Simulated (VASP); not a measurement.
# GaP (Imm2) in VASP: notebook, part 2 of 3

VASP 6.6.1. The steps go on from the part before.

### Step 4. Single point, PBE (strain +0.0175 x Voigt [0, 0, 0, 0, 0, 1])

The input, INCAR:

```
PREC = Accurate
ENCUT = 520
EDIFF = 1E-7
ISMEAR = 0
SIGMA = 0.05
LREAL = False
LASPH = True
NELM = 60
ALGO = Normal
ISIF = 2
LWAVE = False
LCHARG = False
GGA = PE
NBANDS = 16
```

The input, KPOINTS:

```
regular mesh
0
Gamma
  8 8 8
```

The input, POSCAR:

```
GaP
1.0
    0.0238459375      2.7252500000      2.7252500000
    2.7252500000      0.0238459375      2.7252500000
    2.7490959375      2.7490959375      0.0000000000
Ga P
1 1
Direct
    0.0000000000      0.0000000000      0.0000000000
    0.7500000000      0.7500000000      0.7500000000
```

Potentials or basis: VASP PAW PBE potentials, release 64 (Ga_d, P).

Run with:

```sh
> cat potpaw_PBE.64/Ga_d/POTCAR potpaw_PBE.64/P/POTCAR > POTCAR
> mpirun -np 1 vasp_std > vasp.out
```

OUTCAR:

```text
PREC = Accurate
   ENCUT = 520
   EDIFF = 1E-7
   ISMEAR = 0
   LREAL = False
   LASPH = True
   NELM = 60
   ISIF = 2
   GGA = PE

 ion  position               nearest neighbor table
   1  0.000  0.000  0.000-   2 2.35   2 2.35   2 2.37   2 2.37
   2  0.750  0.750  0.750-   1 2.35   1 2.35   1 2.37   1 2.37

  LATTYP: Found a body centered orthorhombic cell.
 ALAT       =     3.8203622626
 B/A-ratio  =     1.0176544767
 C/A-ratio  =     1.4266971625

  Lattice vectors:

 A1 = (   2.7252500000,   0.0238459375,  -2.7252500000)
 A2 = (  -2.7252500000,  -0.0238459375,  -2.7252500000)
 A3 = (   0.0238459375,   2.7252500000,   2.7252500000)

Analysis of symmetry for initial positions (statically):
=====================================================================
 Subroutine PRICEL returns:
 Original cell was already a primitive cell.

 Routine SETGRP: Setting up the symmetry group for a
 body centered orthorhombic supercell.

 Subroutine GETGRP returns: Found  4 space group operations
 (whereof  4 operations were pure point group operations)
 out of a pool of  8 trial point group operations.

The static configuration has the point symmetry C_2v.

Analysis of symmetry for dynamics (positions and initial velocities):
=====================================================================
 Subroutine PRICEL returns:
 Original cell was already a primitive cell.

 Routine SETGRP: Setting up the symmetry group for a
 body centered orthorhombic supercell.

 Subroutine GETGRP returns: Found  4 space group operations
 (whereof  4 operations were pure point group operations)
 out of a pool of  8 trial point group operations.

The dynamic configuration has the point symmetry C_2v.

 Subroutine INISYM returns: Found  4 space group operations
 (whereof  4 operations are pure point group operations),
 and found     1 'primitive' translations

----------------------------------------------------------------------------------------

                                     Primitive cell

  volume of cell :      40.4777

  direct lattice vectors                    reciprocal lattice vectors
     0.023845938  2.725250000  2.725250000    -0.185088935  0.185088935  0.183469406
     2.725250000  0.023845938  2.725250000     0.185088935 -0.185088935  0.183469406
     2.749095937  2.749095937  0.000000000     0.181877974  0.181877974 -0.183469406

  length of vectors
     3.854159280  3.854159280  3.887808759     0.319651139  0.319651139  0.315943378

  position of ions in fractional coordinates (direct lattice)
     0.000000000  0.000000000  0.000000000
     0.750000000  0.750000000  0.750000000

  ion indices of the primitive-cell ions
   primitive index   ion index
                 1           1
                 2           2

----------------------------------------------------------------------------------------

 KPOINTS: regular mesh

Automatic generation of k-mesh.
 Grid dimensions read from file:
 generate k-points for:    8    8    8

 Generating k-lattice:

  Cartesian coordinates                     Fractional coordinates (reciprocal lattice)
    -0.023136117  0.023136117  0.022933676     0.125000000  0.000000000  0.000000000
     0.023136117 -0.023136117  0.022933676     0.000000000  0.125000000  0.000000000
     0.022734747  0.022734747 -0.022933676     0.000000000  0.000000000  0.125000000

  Length of vectors
     0.039956392  0.039956392  0.039492922

  Shift w.r.t. Gamma in fractional coordinates (k-lattice)
     0.000000000  0.000000000  0.000000000

 Subroutine IBZKPT returns following result:
 ===========================================

 Found     95 irreducible k-points:

 Following reciprocal coordinates:
            Coordinates               Weight
  0.000000  0.000000  0.000000      1.000000
  0.125000  0.000000  0.000000      4.000000
  0.250000  0.000000  0.000000      4.000000
  0.375000  0.000000  0.000000      4.000000
  0.500000  0.000000  0.000000      2.000000
  0.125000  0.125000  0.000000      2.000000
[... 16 lines left out ...]
  0.125000  0.000000  0.125000      4.000000
  0.250000  0.000000  0.125000      8.000000
 [... further k-points ...]
   k-points           NKPTS =     95   k-points in BZ     NKDIM =     95   number of bands    NBANDS=     16
   number of dos      NEDOS =    301   number of ions     NIONS =      2
   total plane-waves  NPLWV =  27000
   dimension x,y,z NGX =    30 NGY =   30 NGZ =   30
   dimension x,y,z NGXF=    60 NGYF=   60 NGZF=   60
   ions per type =               1   1
   NGX,Y,Z   is equivalent  to a cutoff of  12.94, 12.94, 12.83 a.u.
   NGXF,Y,Z  is equivalent  to a cutoff of  25.88, 25.88, 25.66 a.u.
 SYSTEM =  unknown system
   PREC   = accura    normal or accurate (medium, high low for compatibility)
   ISTART =      0    job   : 0-new  1-cont  2-samecut
   ICHARG =      2    charge: 1-file 2-atom 10-const
   ISPIN  =      1    spin polarized calculation?
   LNONCOLLINEAR =      F non collinear calculations
   LSORBIT =      F    spin-orbit coupling
   LASPH  =      T    aspherical Exc in radial PAW
   ENCUT  =  520.0 eV  38.22 Ry    6.18 a.u.   7.17  7.17  7.23*2*pi/ulx,y,z
   NELM   =     60;   NELMIN=  2; NELMDL= -5     # of ELM steps
   EDIFF  = 0.1E-06   stopping-criterion for ELM
   LREAL  =      F    real-space projection
   EDIFFG = 0.1E-05   stopping-criterion for IOM
   NSW    =      0    number of steps for IOM
   IBRION =     -1    ionic relax: 0-MD 1-quasi-New 2-CG
   NFREE  =      0    steps in history (QN), initial steepest desc. (CG)
   ISIF   =      2    stress and relaxation
   ISYM   =      2    0-nonsym 1-usesym 2-fastsym
   POTIM  = 0.5000    time-step for ionic-motion
   TEBEG  =    0.0;   TEEND  =   0.0 temperature during run
   PSTRESS=    0.0 pullay stress
   NELECT =      18.0000    total number of electrons
   NUPDOWN=      -1.0000    fix difference up-down
   EMIN   =  10.00;   EMAX   =-10.00  energy-range for DOS
   EFERMI =   0.00;   METHOD = LEGACY
   ISMEAR =     0;   SIGMA  =   0.05  broadening in eV -4-tet -1-fermi 0-gaus
   EFERMI_NEDOS =   21; number of points for ismear=-14 and -15
   IALGO  =     38    algorithm
   IMIX   =      4    mixing-type and parameters
     AMIX     =   0.40;   BMIX     =  1.00
     AMIX_MAG =   1.60;   BMIX_MAG =  1.00
  volume/ion in A,a.u.               =      20.24       136.58
  Fermi-wavevector in a.u.,A,eV,Ry     =   1.249569  2.361344 21.244461  1.561424
  Thomas-Fermi vector in A             =   2.383604
   LORBIT       =      0    0 simple, 1 ext, 2 COOP (PROOUT), +10 PAW based schemes
   GGA     = PE    functional components
   LHFCALC =     F    Hartree Fock is set to
   AEXX    =    0.0000 exact exchange contribution
   IVDW    =     0    specifies the selected vdW correction
   LEPSILON=     F    determine dielectric tensor
   LRPA    =     F    only Hartree local field effects (RPA)
 non-spin polarized calculation
 Gauss-broadening in eV      SIGMA  =   0.05
  energy-cutoff  :      520.00
  volume of cell :       40.48
 maximum number of plane-waves:      1106
 NGX is ok and might be reduce to    30
   NGX = 15   NGY = 15   NGZ = 15

 number of electron      17.9999990 magnetization

 Free energy of the ion-electron system (eV)
  ---------------------------------------------------
  ext. energy  EPLUGINS =         0.00000000
  ---------------------------------------------------
  free energy    TOTEN  =        -9.11255670 eV

  energy without entropy =       -9.11255670  energy(sigma->0) =       -9.11255670

 E-fermi :   4.8783     XC(G=0):  -9.8331

 val. band max:        4.6818476232   @ k =   0.0000   0.0000   0.0000
 cond. band min:       6.2521122642   @ k =   0.5000   0.0000   0.0000
 fundamental gap:      1.5702646410
 Fermi energy:         4.8783073019

 k-point     1 :       0.0000    0.0000    0.0000
  band No.  band energies     occupation
      1      -9.9009      2.00000
      2      -9.8990      2.00000
      3      -9.8965      2.00000
      4      -9.7990      2.00000
      5      -9.7988      2.00000
      6      -7.8396      2.00000
[... 8 lines left out ...]
     15      14.4413      0.00000
     16      14.4442      0.00000
[... 419 lines left out ...]
 k-point    24 :       0.2500    0.0000    0.1250
  band No.  band energies     occupation
      1      -9.9471      2.00000
      2      -9.8797      2.00000
      3      -9.8783      2.00000
      4      -9.8063      2.00000
      5      -9.7926      2.00000
      6      -7.1091      2.00000
[... 8 lines left out ...]
     15      14.6584      0.00000
     16      15.7621      0.00000

 [... further k-points ...]
[... 5 lines left out ...]
  --------------------------------------------------------------------------------------
  -------------------------------------------------------------------------------------
  Total        0.6365292      0.6365292      0.6326173     -0.4026337      0.0000000     -0.0000000
  in kB       25.1949282     25.1949282     25.0400889    -15.9369400      0.0000000     -0.0000000
  external PRESSURE =      25.1433151 kB  Pullay stress =       0.0000000 kB

 VOLUME and BASIS-vectors are now :
 -----------------------------------------------------------------------------
  energy-cutoff  :      520.00
  volume of cell :       40.48
      direct lattice vectors                 reciprocal lattice vectors
     0.023845938  2.725250000  2.725250000    -0.185088935  0.185088935  0.183469406
     2.725250000  0.023845938  2.725250000     0.185088935 -0.185088935  0.183469406
     2.749095937  2.749095937  0.000000000     0.181877974  0.181877974 -0.183469406

 POSITION                                       TOTAL-FORCE (eV/Angst)
 -----------------------------------------------------------------------------------
      0.00000      0.00000      0.00000        -0.000000     -0.000000     -0.135920
      4.12364      4.12364      4.08788         0.000000      0.000000      0.135920
 -----------------------------------------------------------------------------------
    total drift:                               -0.000002     -0.000002     -0.000085

  FREE ENERGIE OF THE ION-ELECTRON SYSTEM (eV)
  ---------------------------------------------------
  free  energy   TOTEN  =        -9.1125567005 eV

  energy  without entropy=       -9.1125567005  energy(sigma->0) =       -9.11255670
```

OSZICAR:

```text
N       E                     dE             d eps       ncg     rms          rms(c)
DAV:   1     0.797727378960E+02    0.79773E+02   -0.89580E+03  3136   0.160E+03
DAV:   2    -0.315216055514E+01   -0.82925E+02   -0.78750E+02  3552   0.308E+02
DAV:   3    -0.928089205663E+01   -0.61287E+01   -0.61088E+01  3792   0.649E+01
DAV:   4    -0.938056445187E+01   -0.99672E-01   -0.99645E-01  3848   0.901E+00
DAV:   5    -0.938258056483E+01   -0.20161E-02   -0.20160E-02  3840   0.113E+00    0.425E+00
DAV:   6    -0.913898880482E+01    0.24359E+00   -0.37804E-01  4744   0.105E+01    0.281E+00
DAV:   7    -0.911171241464E+01    0.27276E-01   -0.95819E-02  4064   0.208E+00    0.112E+00
DAV:   8    -0.911201471686E+01   -0.30230E-03   -0.13396E-02  3608   0.140E+00    0.199E-01
DAV:   9    -0.911241564691E+01   -0.40093E-03   -0.13190E-03  3880   0.496E-01    0.799E-02
DAV:  10    -0.911248613098E+01   -0.70484E-04   -0.11135E-04  4712   0.117E-01    0.387E-02
DAV:  11    -0.911255665640E+01   -0.70525E-04   -0.94147E-05  3632   0.791E-02    0.501E-03
DAV:  12    -0.911255637493E+01    0.28147E-06   -0.28034E-06  3832   0.214E-02    0.317E-03
DAV:  13    -0.911255669855E+01   -0.32363E-06   -0.84654E-07  4000   0.714E-03    0.188E-03
DAV:  14    -0.911255670049E+01   -0.19377E-08   -0.21429E-08  2832   0.129E-03
   1 F= -.91125567E+01 E0= -.91125567E+01  d E =-.109208E-10
```

It took 49 s on 1 thread of AMD EPYC 7R13 (Zen 3), shared host; peak memory 0.18 GiB.

Results:

| Property | Result |
| --- | --- |
| Free energy | -9.1126 eV |
| Pressure | 2.5 GPa |
| Largest force | 0.136 eV/Å |
| Band gap on the k mesh | 1.57 eV (least direct gap 1.79 eV) |

Forces on the atoms (eV/Å):
```
Ga   0.000  0.000 -0.136
P    0.000  0.000  0.136
```

Stress tensor (GPa, compression positive):
```
 2.52 -1.59  0.00
-1.59  2.52  0.00
 0.00  0.00  2.50
```

Caveat: the cell differs from its parent crystal (strain +0.0175 x Voigt [0, 0, 0, 0, 0, 1]).

[end of part 2 of 3]
